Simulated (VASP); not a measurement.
A run of VASP 6.6.1 is set up as follows.

Contents of INCAR:

```
SYSTEM = LiBe24
PREC = Accurate
ENCUT = 650
EDIFF = 1E-7
ISMEAR = 0
SIGMA = 0.1
LREAL = .FALSE.
LASPH = .TRUE.
NELM = 120
ALGO = Normal
ISIF = 2
LWAVE = .FALSE.
LCHARG = .FALSE.
LDIPOL = .TRUE.
IDIPOL = 3
DIPOL = 0.5 0.5 0.321
GGA = PE
IBRION = 2
NSW = 36
EDIFFG = -0.025
GGA_COMPAT = .FALSE.
NELMIN = 4
NELMDL = -8
KPAR = 4
```

KPOINTS

```
regular mesh
0
G
  6 4 1
  0 0 0
```

Contents of POSCAR:

```
LiBe24
1.0
    4.5254381411      0.0000000000      0.0000000000
    0.0000000000      7.1336190820      0.0000000000
    0.0000000000      0.0000000000     19.8685529283
Be Li
24 1
Selective dynamics
Direct
    0.0000000000      0.3750000000      0.2013231670  F F F
    0.0000000000      0.8750000000      0.2013231670  F F F
    0.5000000000      0.3750000000      0.2013231670  F F F
    0.5000000000      0.8750000000      0.2013231670  F F F
    0.2500000000      0.1250000000      0.2341987738  F F F
    0.2500000000      0.6250000000      0.2341987738  F F F
    0.7500000000      0.1250000000      0.2341987738  F F F
    0.7500000000      0.6250000000      0.2341987738  F F F
    0.2500000000      0.3750000000      0.2999499873  F F F
    0.2500000000      0.8750000000      0.2999499873  F F F
    0.7500000000      0.3750000000      0.2999499873  F F F
    0.7500000000      0.8750000000      0.2999499873  F F F
    0.0000000000      0.1250000000      0.3268353595  F F F
    0.0000000000      0.6250000000      0.3268353595  F F F
    0.5000000000      0.1250000000      0.3268353595  F F F
    0.5000000000      0.6250000000      0.3268353595  F F F
    0.0000000000      0.3750000000      0.3993099186  F F F
    0.0000000000      0.8750000000      0.3993099186  F F F
    0.5000000000      0.3750000000      0.3993099186  F F F
    0.5000000000      0.8750000000      0.3993099186  F F F
    0.2500000000      0.1250000000      0.4211958948  F F F
    0.2500000000      0.6250000000      0.4211958948  F F F
    0.7500000000      0.1250000000      0.4211958948  F F F
    0.7500000000      0.6250000000      0.4211958948  F F F
    0.2500000000      0.3750000000      0.4925979907  F F T
```

Potentials or basis: VASP PAW PBE potentials, release 64 (Be, Li_sv).

Run with:

```sh
$ cat potpaw_PBE.64/Be/POTCAR potpaw_PBE.64/Li_sv/POTCAR > POTCAR
$ mpirun -np 4 vasp_std > vasp.out
```

(1) Predict the band gap on the k mesh.

(2) Predict the energy gained by relaxing.

## Answers

(1) zero (an odd number of electrons rules out a gap without spin polarisation).

(2) 8.9 meV/atom.

Cost: the PBE relaxation behind this (25 atoms in its input) needed 13 min of wall time on 4 MPI ranks of Intel Xeon 6975P-C (Granite Rapids). The host was shared, so the time is rough.
